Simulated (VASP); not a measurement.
# ZnBrF in VASP: further runs

The runs below take ZnBrF through single point, with PBE, r2SCAN.

Everything below comes from runs of VASP 6.6.1. Logs are shortened: lines on timing, memory, paths and dates and some standing lists are left out, and cuts for length are marked.

## (1) The cell of the first run

The cell holds a slab with vacuum, 3 atoms: a = 3.369 Å, b = 3.369 Å, c = 28.951 Å, α = 90.00°, β = 90.00°, γ = 120.00°.

## (2) Single point, PBE

Contents of INCAR:

```
ALGO = Normal
DIPOL = 0.5 0.5 0.311
EDIFF = 1E-7
ENCUT = 520
GGA = PE
IDIPOL = 3
ISIF = 2
ISMEAR = 0
LASPH = T
LCHARG = T
LDIPOL = T
LELF = T
LREAL = F
LVACPOTAV = T
LVHAR = T
LWAVE = F
NBANDS = 20
NELM = 100
PREC = Accurate
SIGMA = 0.01
```

Contents of KPOINTS:

```
k-points
0
Gamma
  12 12 1
```

Contents of POSCAR:

```
ZnBrF
1.0
    3.3688881279      0.0000000000      0.0000000000
   -1.6844440639      2.9175427012      0.0000000000
    0.0000000000      0.0000000000     28.9511683168
Zn F Br
1 1 1
Direct
    0.3333333333      0.6666666667      0.3186099787
    0.6666666667      0.3333333333      0.3544543383
    0.6666666667      0.3333333333      0.2595405335
```

Potentials or basis: VASP PAW PBE potentials, release 64 (Zn, F, Br).

Started as:

```
cat potpaw_PBE.64/Zn/POTCAR potpaw_PBE.64/F/POTCAR potpaw_PBE.64/Br/POTCAR > POTCAR
mpirun -np 1 vasp_std > vasp.out
```

OUTCAR:

```text
EDIFF = 1E-7
   ENCUT = 520
   GGA = PE
   ISIF = 2
   ISMEAR = 0
   LASPH = T
   LREAL = F
   NELM = 100
   PREC = Accurate

 ion  position               nearest neighbor table
   1  0.333  0.667  0.319-   2 2.20   2 2.20   2 2.20   3 2.59   3 2.59   3 2.59
   2  0.667  0.333  0.354-   1 2.20   1 2.20   1 2.20
   3  0.667  0.333  0.260-   1 2.59   1 2.59   1 2.59

  LATTYP: Found a hexagonal cell.
 ALAT       =     3.3688881279
 C/A-ratio  =     8.5936864680

  Lattice vectors:

 A1 = (   3.3688881279,   0.0000000000,   0.0000000000)
 A2 = (  -1.6844440639,   2.9175427012,   0.0000000000)
 A3 = (   0.0000000000,   0.0000000000,  28.9511683168)

Analysis of symmetry for initial positions (statically):
=====================================================================
 Subroutine PRICEL returns:
 Original cell was already a primitive cell.

 Routine SETGRP: Setting up the symmetry group for a
 hexagonal supercell.

 Subroutine GETGRP returns: Found  6 space group operations
 (whereof  6 operations were pure point group operations)
 out of a pool of 24 trial point group operations.

The static configuration has the point symmetry C_3v.

Analysis of symmetry for dynamics (positions and initial velocities):
=====================================================================
 Subroutine PRICEL returns:
 Original cell was already a primitive cell.

 Routine SETGRP: Setting up the symmetry group for a
 hexagonal supercell.

 Subroutine GETGRP returns: Found  6 space group operations
 (whereof  6 operations were pure point group operations)
 out of a pool of 24 trial point group operations.

The dynamic configuration has the point symmetry C_3v.

 Subroutine INISYM returns: Found  6 space group operations
 (whereof  6 operations are pure point group operations),
 and found     1 'primitive' translations

----------------------------------------------------------------------------------------

                                     Primitive cell

  volume of cell :     284.5574

  direct lattice vectors                    reciprocal lattice vectors
     3.368888128  0.000000000  0.000000000     0.296833840  0.171377098  0.000000000
    -1.684444064  2.917542701  0.000000000     0.000000000  0.342754195  0.000000000
     0.000000000  0.000000000 28.951168317     0.000000000  0.000000000  0.034540920

  length of vectors
     3.368888128  3.368888128 28.951168317     0.342754195  0.342754195  0.034540920

  position of ions in fractional coordinates (direct lattice)
     0.333333333  0.666666667  0.318609979
     0.666666667  0.333333333  0.354454338
     0.666666667  0.333333333  0.259540534

  ion indices of the primitive-cell ions
   primitive index   ion index
                 1           1
                 2           2
                 3           3

----------------------------------------------------------------------------------------

 KPOINTS: k-points

Automatic generation of k-mesh.
 Grid dimensions read from file:
 generate k-points for:   12   12    1

 Generating k-lattice:

  Cartesian coordinates                     Fractional coordinates (reciprocal lattice)
     0.024736153  0.014281425  0.000000000     0.083333333  0.000000000  0.000000000
     0.000000000  0.028562850  0.000000000     0.000000000  0.083333333  0.000000000
     0.000000000  0.000000000  0.034540920     0.000000000  0.000000000  1.000000000

  Length of vectors
     0.028562850  0.028562850  0.034540920

  Shift w.r.t. Gamma in fractional coordinates (k-lattice)
     0.000000000  0.000000000  0.000000000

 Subroutine IBZKPT returns following result:
 ===========================================

 Found     19 irreducible k-points:

 Following reciprocal coordinates:
            Coordinates               Weight
  0.000000  0.000000  0.000000      1.000000
  0.083333 -0.000000  0.000000      6.000000
  0.166667  0.000000  0.000000      6.000000
  0.250000  0.000000  0.000000      6.000000
  0.333333 -0.000000  0.000000      6.000000
  0.416667 -0.000000  0.000000      6.000000
[... 11 lines left out ...]
  0.333333  0.250000  0.000000     12.000000
  0.333333  0.333333  0.000000      2.000000
   k-points           NKPTS =     19   k-points in BZ     NKDIM =     19   number of bands    NBANDS=     20
   number of dos      NEDOS =    301   number of ions     NIONS =      3
   total plane-waves  NPLWV = 169344
   dimension x,y,z NGX =    28 NGY =   28 NGZ =  216
   dimension x,y,z NGXF=    56 NGYF=   56 NGZF=  432
   ions per type =               1   1   1
   NGX,Y,Z   is equivalent  to a cutoff of  13.82, 13.82, 12.40 a.u.
   NGXF,Y,Z  is equivalent  to a cutoff of  27.63, 27.63, 24.81 a.u.
 SYSTEM =  unknown system
   PREC   = accura    normal or accurate (medium, high low for compatibility)
   ISTART =      0    job   : 0-new  1-cont  2-samecut
   ICHARG =      2    charge: 1-file 2-atom 10-const
   ISPIN  =      1    spin polarized calculation?
   LNONCOLLINEAR =      F non collinear calculations
   LSORBIT =      F    spin-orbit coupling
   LASPH  =      T    aspherical Exc in radial PAW
   ENCUT  =  520.0 eV  38.22 Ry    6.18 a.u.   6.26  6.26 53.83*2*pi/ulx,y,z
   NELM   =    100;   NELMIN=  2; NELMDL= -5     # of ELM steps
   EDIFF  = 0.1E-06   stopping-criterion for ELM
   LREAL  =      F    real-space projection
   EDIFFG = 0.1E-05   stopping-criterion for IOM
   NSW    =      0    number of steps for IOM
   IBRION =     -1    ionic relax: 0-MD 1-quasi-New 2-CG
   NFREE  =      0    steps in history (QN), initial steepest desc. (CG)
   ISIF   =      2    stress and relaxation
   ISYM   =      2    0-nonsym 1-usesym 2-fastsym
   POTIM  = 0.5000    time-step for ionic-motion
   TEBEG  =    0.0;   TEEND  =   0.0 temperature during run
   PSTRESS=    0.0 pullay stress
   NELECT =      26.0000    total number of electrons
   NUPDOWN=      -1.0000    fix difference up-down
   EMIN   =  10.00;   EMAX   =-10.00  energy-range for DOS
   EFERMI =   0.00;   METHOD = LEGACY
   ISMEAR =     0;   SIGMA  =   0.01  broadening in eV -4-tet -1-fermi 0-gaus
   EFERMI_NEDOS =   21; number of points for ismear=-14 and -15
   IALGO  =     38    algorithm
   IMIX   =      4    mixing-type and parameters
     AMIX     =   0.40;   BMIX     =  1.00
     AMIX_MAG =   1.60;   BMIX_MAG =  1.00
  volume/ion in A,a.u.               =      94.85       640.10
  Fermi-wavevector in a.u.,A,eV,Ry     =   0.737354  1.393397  7.397362  0.543691
  Thomas-Fermi vector in A             =   1.831015
   LORBIT       =      0    0 simple, 1 ext, 2 COOP (PROOUT), +10 PAW based schemes
   GGA     = PE    functional components
   LHFCALC =     F    Hartree Fock is set to
   AEXX    =    0.0000 exact exchange contribution
   IVDW    =     0    specifies the selected vdW correction
   LEPSILON=     F    determine dielectric tensor
   LRPA    =     F    only Hartree local field effects (RPA)
 non-spin polarized calculation
 Gauss-broadening in eV      SIGMA  =   0.01
  energy-cutoff  :      520.00
  volume of cell :      284.56
 maximum number of plane-waves:      7691
 NGX is ok and might be reduce to    28
   NGX = 13   NGY = 13   NGZ =107

 dipolmoment           0.000000      0.000000     -0.006788 electrons x Angstroem

 number of electron      25.9999986 magnetization

 dipolmoment           0.000000      0.000000      0.027312 electrons x Angstroem

 Free energy of the ion-electron system (eV)
  ---------------------------------------------------
  ext. energy  EPLUGINS =         0.00000000
  ---------------------------------------------------
  free energy    TOTEN  =        -8.18032467 eV

  energy without entropy =       -8.18032467  energy(sigma->0) =       -8.18032467

 E-fermi :  -4.6947     XC(G=0):  -2.1320

 val. band max:       -4.7412073134   @ k =   0.0000   0.0000   0.0000
 cond. band min:      -3.5189725575   @ k =   0.0000   0.0000   0.0000
 fundamental gap:      1.2222347560
 Fermi energy:        -4.6946983623

 k-point     1 :       0.0000    0.0000    0.0000
  band No.  band energies     occupation
      1     -27.6638      2.00000
      2     -19.9775      2.00000
      3     -11.5814      2.00000
      4     -11.5050      2.00000
      5     -11.5050      2.00000
      6     -11.0929      2.00000
[... 12 lines left out ...]
     19       2.2632      0.00000
     20       2.4333      0.00000

 k-point     2 :       0.0833   -0.0000    0.0000
  band No.  band energies     occupation
      1     -27.6553      2.00000
      2     -19.9192      2.00000
      3     -11.5539      2.00000
      4     -11.5074      2.00000
      5     -11.4866      2.00000
      6     -11.0995      2.00000
[... 12 lines left out ...]
     19       2.4259      0.00000
     20       2.5748      0.00000

 k-point     3 :       0.1667    0.0000    0.0000
  band No.  band energies     occupation
      1     -27.6319      2.00000
      2     -19.7533      2.00000
      3     -11.5513      2.00000
      4     -11.4415      2.00000
      5     -11.4388      2.00000
      6     -11.1128      2.00000
[... 12 lines left out ...]
     19       2.6608      0.00000
     20       2.9099      0.00000

 k-point     4 :       0.2500    0.0000    0.0000
  band No.  band energies     occupation
      1     -27.6000      2.00000
      2     -19.5086      2.00000
      3     -11.5769      2.00000
      4     -11.3856      2.00000
      5     -11.3284      2.00000
      6     -11.1119      2.00000
[... 314 lines left out ...]
 k-point    18 :       0.3333    0.2500    0.0000
  band No.  band energies     occupation
      1     -27.5242      2.00000
      2     -18.8293      2.00000
      3     -11.5571      2.00000
      4     -11.3113      2.00000
      5     -11.1137      2.00000
      6     -11.0407      2.00000
[... 12 lines left out ...]
     19       5.5780      0.00000
     20       5.7697      0.00000

 k-point    19 :       0.3333    0.3333    0.0000
  band No.  band energies     occupation
      1     -27.5199      2.00000
      2     -18.7871      2.00000
      3     -11.5829      2.00000
      4     -11.2448      2.00000
      5     -11.0765      2.00000
      6     -11.0668      2.00000
[... 12 lines left out ...]
     19       5.6914      0.00000
     20       6.2681      0.00000

------------------------ aborting loop because EDIFF is reached ----------------------------------------

  FORCE on cell =-STRESS in cart. coord.  units (eV):
  Direction    XX          YY          ZZ          XY          YZ          ZX
  --------------------------------------------------------------------------------------
  -------------------------------------------------------------------------------------
  Total        0.8873528      0.8873528      0.7083945      0.0000000     -0.0000000      0.0000000
  in kB        4.9961678      4.9961678      3.9885577      0.0000000     -0.0000000      0.0000000
  external PRESSURE =       4.6602977 kB  Pullay stress =       0.0000000 kB

 VOLUME and BASIS-vectors are now :
 -----------------------------------------------------------------------------
  energy-cutoff  :      520.00
  volume of cell :      284.56
      direct lattice vectors                 reciprocal lattice vectors
     3.368888128  0.000000000  0.000000000     0.296833840  0.171377098  0.000000000
    -1.684444064  2.917542701  0.000000000     0.000000000  0.342754195  0.000000000
     0.000000000  0.000000000 28.951168317     0.000000000  0.000000000  0.034540920

 POSITION                                       TOTAL-FORCE (eV/Angst)
 -----------------------------------------------------------------------------------
     -0.00000      1.94503      9.22413        -0.000000     -0.000000     -0.004045
      1.68444      0.97251     10.26187        -0.000000      0.000000      0.276894
      1.68444      0.97251      7.51400         0.000000      0.000000     -0.272849
 -----------------------------------------------------------------------------------
    total drift:                               -0.000001      0.000001      0.001007

  FREE ENERGIE OF THE ION-ELECTRON SYSTEM (eV)
  ---------------------------------------------------
  free  energy   TOTEN  =        -8.1803246737 eV

  energy  without entropy=       -8.1803246737  energy(sigma->0) =       -8.18032467

 vacuum level on the upper side and lower side of the slab         1.694         1.191
```

It took 2.6 min on 1 thread of Intel Xeon Platinum 8375C at 2.90GHz (Ice Lake), shared host; peak memory 0.49 GiB.

What came out:

```yaml
Free_energy: -8.1803 eV
Largest_force: 0.277 eV/Å
Band_gap_on_the_k_mesh: 1.22 eV, direct
```

Forces in eV/Å, atoms in the order of the input:
```
Zn   0.000  0.000 -0.004
F    0.000  0.000  0.277
Br   0.000  0.000 -0.273
```

## (3) Single point, r2SCAN

POSCAR is that of step 2.

Contents of INCAR.step1:

```
  PREC = Accurate
  ENCUT = 520
  ISMEAR = 0
  SIGMA = 0.01
  LREAL = False
  LASPH = True
  NELM = 100
  LDIPOL = True
  IDIPOL = 3
  DIPOL = 0.5 0.5 0.311
  NBANDS = 20
  GGA = PE
  ALGO = Normal
  EDIFF = 1E-4
  LWAVE = True
  LCHARG = False
```

Contents of INCAR.step2:

```
  PREC = Accurate
  ENCUT = 520
  EDIFF = 1E-6
  ISMEAR = 0
  SIGMA = 0.01
  LREAL = False
  LASPH = True
  NELM = 100
  ALGO = Normal
  ISIF = 2
  LWAVE = False
  LCHARG = True
  LDIPOL = True
  IDIPOL = 3
  DIPOL = 0.5 0.5 0.311
  METAGGA = R2SCAN
  LMIXTAU = True
  LELF = True
  LVHAR = True
  LVACPOTAV = True
  NBANDS = 20
  ISTART = 1
```

Contents of KPOINTS:

```
regular mesh
0
Gamma
  12 12 1
```

Potentials or basis: VASP PAW PBE potentials, release 64 (Zn, F, Br).

Started as:

```
cat potpaw_PBE.64/Zn/POTCAR potpaw_PBE.64/F/POTCAR potpaw_PBE.64/Br/POTCAR > POTCAR
cp INCAR.step1 INCAR
mpirun -np 1 vasp_std > vasp.out
cp INCAR.step2 INCAR
mpirun -np 1 vasp_std > vasp.out
```

Run time: 8.4 min. Hardware: 1 thread of Intel Xeon Platinum 8375C at 2.90GHz (Ice Lake), shared host; peak memory 0.52 GiB.

It converged, with:

```yaml
Free_energy: -29.3140 eV
Largest_force: 0.042 eV/Å
Band_gap_on_the_k_mesh: 1.66 eV, direct
```

Forces in eV/Å, atoms in the order of the input:
```
Zn   0.000  0.000 -0.037
F    0.000  0.000  0.042
Br   0.000  0.000 -0.005
```

Levels at points of the mesh, in eV from the valence-band top:
```csv
k point,band 9,band 10,band 11,band 12,band 13,band 14,band 15,band 16,band 17,band 18
"(0.00, 0.00, 0.00)",-3.84,-3.84,-2.94,0.00,0.00,1.66,6.06,6.45,6.76,6.89
"(0.50, 0.00, 0.00)",-4.60,-4.43,-4.30,-1.73,-1.04,3.45,5.33,7.85,9.42,10.21
```

Caveat: the PAW data sets were made with another functional, which shifts forces and pressure a little.
